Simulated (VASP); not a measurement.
# Li2MgH (P3m1) in VASP: notebook, part 2 of 2

VASP 6.6.1. Earlier steps stand in the parts before.

### 6 Relaxation of cell and atoms, PBE

This run uses another cell than the first one, of 17.44 Å³/atom, 1.068 times its volume.

INCAR reads:

```
SYSTEM = Li2MgH
PREC     = Accurate       ! precision mode
ENCUT    = 600            ! plane-wave cutoff, eV
EDIFF    = 1E-6           ! SCF threshold, eV
ISMEAR   = 0              ! smearing method
SIGMA    = 0.1            ! smearing width, eV
LREAL    = .False.        ! projectors in reciprocal space
LASPH    = .True.         ! aspherical terms in the spheres
NELM     = 100            ! most SCF steps
ALGO     = Normal         ! electronic algorithm
ISIF     = 3              ! what is computed and relaxed
LWAVE    = .False.        ! write WAVECAR
LCHARG   = .False.        ! write CHGCAR
GGA      = PE             ! functional
IBRION   = 2              ! ionic algorithm
NSW      = 90             ! ionic steps
EDIFFG   = -0.04          ! ionic threshold
```

KPOINTS reads:

```
Automatic mesh
0
Gamma
  6 6 4
  0 0 0
```

POSCAR reads:

```
Li2MgH
1.0
    3.5709396000      0.0000000000      0.0000000000
   -1.7854698000      3.0925244100      0.0000000000
    0.0000000000      0.0000000000      6.3152549800
Li Mg H
2 1 1
Direct
    0.0000000000      0.0000000000      0.0000000000
    0.3333333300      0.6666666700      0.6214221800
    0.0000000000      0.0000000000      0.3964632800
    0.3333333300      0.6666666700      0.9253773600
```

Potentials or basis: VASP PAW PBE potentials, release 64 (Li_sv, Mg, H).

The run is started by

```
cat potpaw_PBE.64/Li_sv/POTCAR potpaw_PBE.64/Mg/POTCAR potpaw_PBE.64/H/POTCAR > POTCAR
mpirun -np 1 vasp_std > vasp.out
```

OUTCAR:

```text
SYSTEM = Li2MgH
   PREC = Accurate
   ENCUT = 600
   EDIFF = 1E-6
   ISMEAR = 0
   LREAL = .False.
   LASPH = .True.
   NELM = 100
   ISIF = 3
   GGA = PE
   IBRION = 2
   NSW = 90
   EDIFFG = -0.04

 ion  position               nearest neighbor table
   1  0.000  0.000  0.000-   3 2.50
   2  0.333  0.667  0.621-   3 2.50   3 2.50   3 2.50
   3  0.000  0.000  0.396-   2 2.50   1 2.50   2 2.50   2 2.50
   4  0.333  0.667  0.925-

  LATTYP: Found a hexagonal cell.
 ALAT       =     3.5709396000
 C/A-ratio  =     1.7685135251

  Lattice vectors:

 A1 = (   3.5709396000,   0.0000000000,   0.0000000000)
 A2 = (  -1.7854698000,   3.0925244100,   0.0000000000)
 A3 = (   0.0000000000,   0.0000000000,   6.3152549800)

Analysis of symmetry for initial positions (statically):
=====================================================================
 Subroutine PRICEL returns:
 Original cell was already a primitive cell.

 Routine SETGRP: Setting up the symmetry group for a
 hexagonal supercell.

 Subroutine GETGRP returns: Found  6 space group operations
 (whereof  6 operations were pure point group operations)
 out of a pool of 24 trial point group operations.

[... 170 lines left out ...]

  FORCE on cell =-STRESS in cart. coord.  units (eV):
  Direction    XX          YY          ZZ          XY          YZ          ZX
  --------------------------------------------------------------------------------------
  -------------------------------------------------------------------------------------
  Total       -1.0270628     -1.0270628      4.1684284      0.0000000      0.0000000      0.0000000
  in kB      -23.5950578    -23.5950578     95.7627027      0.0000000      0.0000000      0.0000000
  external PRESSURE =      16.1908624 kB  Pullay stress =       0.0000000 kB
[... 95 lines left out ...]
  FREE ENERGIE OF THE ION-ELECTRON SYSTEM (eV)
  ---------------------------------------------------
  free  energy   TOTEN  =        -8.8719946966 eV

  energy  without entropy=       -8.8660087021  energy(sigma->0) =       -8.86900170

[... ionic steps 4 to 12 ...]

--------------------------------------- Ionic step       13  -------------------------------------------

 number of electron       9.0000001 magnetization

------------------------ aborting loop because EDIFF is reached ----------------------------------------
[... 71 lines left out ...]
--------------------------------------- Ionic step       15  -------------------------------------------

 number of electron       9.0000002 magnetization

 Free energy of the ion-electron system (eV)
  ---------------------------------------------------
  ext. energy  EPLUGINS =         0.00000000
  ---------------------------------------------------
  free energy    TOTEN  =        -9.24569279 eV

  energy without entropy =       -9.24272811  energy(sigma->0) =       -9.24421045

 E-fermi :   1.3914     XC(G=0):  -7.7128

 val. band max:        1.3379182330   @ k =   0.3333   0.0000   0.2500
 cond. band min:       1.6586085069   @ k =   0.3333   0.0000   0.5000
 fundamental gap:      0.3206902739
 Fermi energy:         1.3914342613

 k-point     1 :       0.0000    0.0000    0.0000
  band No.  band energies     occupation
      1     -45.0507      2.00000
      2     -45.0235      2.00000
      3      -4.5844      2.00000
      4      -3.6710      2.00000
      5      -0.8771      2.00000
      6       4.1616      0.00000
      7       4.9462      0.00000
      8      12.5470      0.00000
[... 282 lines left out ...]
  FREE ENERGIE OF THE ION-ELECTRON SYSTEM (eV)
  ---------------------------------------------------
  free  energy   TOTEN  =        -9.2456927880 eV

  energy  without entropy=       -9.2427281088  energy(sigma->0) =       -9.24421045

 reached required accuracy - stopping structural energy minimisation
```

OSZICAR:

```text
N       E                     dE             d eps       ncg     rms          rms(c)
DAV:   1     0.102911633447E+02    0.10291E+02   -0.36549E+03   384   0.104E+03
DAV:   2    -0.567231028172E+01   -0.15963E+02   -0.15912E+02   496   0.108E+02
DAV:   3    -0.815781967523E+01   -0.24855E+01   -0.24733E+01   672   0.422E+01
DAV:   4    -0.836201932266E+01   -0.20420E+00   -0.20417E+00   520   0.102E+01
[... 128 lines left out ...]
       N       E                     dE             d eps       ncg     rms          rms(c)
DAV:   1    -0.924567100913E+01   -0.35677E-04   -0.35453E-02   384   0.219E+00    0.324E-02
DAV:   2    -0.924569448476E+01   -0.23476E-04   -0.27992E-04   544   0.181E-01    0.214E-02
DAV:   3    -0.924569303946E+01    0.14453E-05   -0.90859E-06   560   0.218E-02    0.415E-03
DAV:   4    -0.924569278796E+01    0.25150E-06   -0.14848E-06   472   0.871E-03
  15 F= -.92456928E+01 E0= -.92442104E+01  d E =-.370631E-02
```

CONTCAR:

```text
Li2MgH
   1.00000000000000
     3.0563031097471778   -0.0000000000000000   -0.0000000000000000
    -1.5281515548735889    2.6468361353221086   -0.0000000000000000
     0.0000000000000000    0.0000000000000000    7.9335432880257475
  Li              Mg              H
     2     1     1
Direct
     0.0000000000000000    1.0000000000000000    0.9872444087064852
     0.3333333300000021    0.6666666699999979    0.6778045911266622
     0.0000000000000000    0.0000000000000000    0.3728193013155648
     0.3333333300000021    0.6666666699999979    0.9053945188512890

  0.00000000E+00  0.00000000E+00  0.00000000E+00
  0.00000000E+00  0.00000000E+00  0.00000000E+00
  0.00000000E+00  0.00000000E+00  0.00000000E+00
  0.00000000E+00  0.00000000E+00  0.00000000E+00
```

Wall time 2.4 min (1 thread of Intel Xeon Platinum 8488C (Sapphire Rapids), shared host); peak memory 0.22 GiB.

Results:

```
Free energy                            : -9.2457 eV
Relaxed volume                         : 16.04 Å³/atom
Relaxed cell                           : a = 3.056 Å, b = 3.056 Å, c = 7.934 Å, α = 90.00°, β = 90.00°, γ = 120.00°
Space group after relaxing (to 0.05 Å) : P3m1 (No. 156)
Energy gained by relaxing              : 381.7 meV/atom
Ionic steps                            : 15
Pressure after relaxing                : 0.0 GPa
Largest force after relaxing           : 0.037 eV/Å
```

Forces in eV/Å, atoms in the order of the input:
```
Li   0.000  0.000  0.015
Li   0.000  0.000 -0.001
Mg   0.000  0.000 -0.037
H    0.000  0.000  0.023
```

Stress tensor (GPa, compression positive):
```
 0.09  0.00  0.00
 0.00  0.09  0.00
 0.00  0.00 -0.25
```

The path:
```tsv
step	energy change (eV)	largest force (eV/Å)	pressure (GPa)	volume (Å³)
1	0.0000	1.6399	1.62	69.74
2	-0.4013	1.3455	0.28	71.44
3	-1.1530	0.4196	-2.49	75.67
4	-0.4319	1.2567	-1.92	80.45
5	-1.1975	0.5436	-2.87	77.45
6	-1.2112	0.4825	-2.81	76.93
7	-1.3457	0.5575	-1.52	71.06
8	-1.3548	0.5781	-1.00	69.48
9	-1.4194	0.5304	-0.40	67.11
10	-1.4629	0.3725	1.65	61.57
11	-1.4692	0.3986	1.00	63.06
12	-1.5121	0.1901	0.34	63.93
13	-1.5230	0.1349	-0.13	64.59
14	-1.5267	0.0480	-0.04	64.23
15	-1.5267	0.0369	-0.02	64.18
```

Final structure:
```
Li Mg H
1.0
     3.05630    0.00000    0.00000
    -1.52815    2.64684    0.00000
     0.00000    0.00000    7.93354
Li Mg H
2 1 1
Direct
  0.00000 0.00000 0.98724
  0.33333 0.66667 0.67780
  0.00000 0.00000 0.37282
  0.33333 0.66667 0.90539
```

Levels at points of the mesh, in eV from the Fermi level:
| k point | band 2 | band 3 | band 4 | band 5 | band 6 | band 7 | band 8 |
| --- | --- | --- | --- | --- | --- | --- | --- |
| (0.00, 0.00, 0.00) | -46.41 | -5.98 | -5.06 | -2.27 | 2.77 | 3.55 | 11.16 |
| (0.50, 0.00, 0.00) | -46.40 | -3.63 | -0.76 | -0.27 | 1.44 | 2.70 | 3.22 |
| (0.00, 0.00, 0.50) | -46.41 | -5.77 | -5.43 | -1.55 | 0.69 | 6.82 | 8.35 |
| (0.50, 0.00, 0.50) | -46.40 | -3.63 | -0.67 | -0.31 | 0.97 | 3.29 | 4.46 |

Caveat: the cutoff is under 1.25 times the usual one of these potentials, so pressure, stress and relaxed cells hold a basis-set (Pulay) error.

### 7 Summary

```tsv
task	cell	k mesh	cutoff (eV)	gap on the mesh (eV)	pressure (GPa)	relaxed volume (Å³/atom)	largest force (eV/Å)
single point	a = 3.074, b = 3.074, c = 7.978 Å, angles 90.0, 90.0, 120.0°, 4 atoms	18 × 18 × 6	520	none	-	-	0.01
relaxation of cell and atoms	relaxed from a = 3.065, b = 3.065, c = 7.994 Å, angles 90.0, 90.0, 120.0°, 4 atoms	18 × 18 × 6	600	none	0.0	16.23	0.01
single point	a = 3.571, b = 3.571, c = 6.315 Å, angles 90.0, 90.0, 120.0°, 4 atoms	6 × 6 × 4	520	none	-	-	1.64
single point	a = 3.065, b = 3.065, c = 7.994 Å, angles 90.0, 90.0, 120.0°, 4 atoms	6 × 6 × 4	520	none	-	-	-
relaxation of cell and atoms	relaxed from a = 3.571, b = 3.571, c = 6.315 Å, angles 90.0, 90.0, 120.0°, 4 atoms	6 × 6 × 4	600	none	0.0	16.04	0.04
```

Alike in all rows: level PBE; potentials or basis VASP PAW PBE potentials, release 64 (Li_sv, Mg, H); no spin polarisation; smearing gaussian 0.1 eV.

Caveats: some runs use coarse meshes; the cutoff is under 1.25 times the usual one of these potentials, so pressure, stress and relaxed cells hold a basis-set (Pulay) error; forces of over 1 eV/Å act on the atoms, so gaps and moduli don't describe the material at rest (some runs).

Total energies depend on the potentials used, so only differences within one code and one set of settings carry meaning.
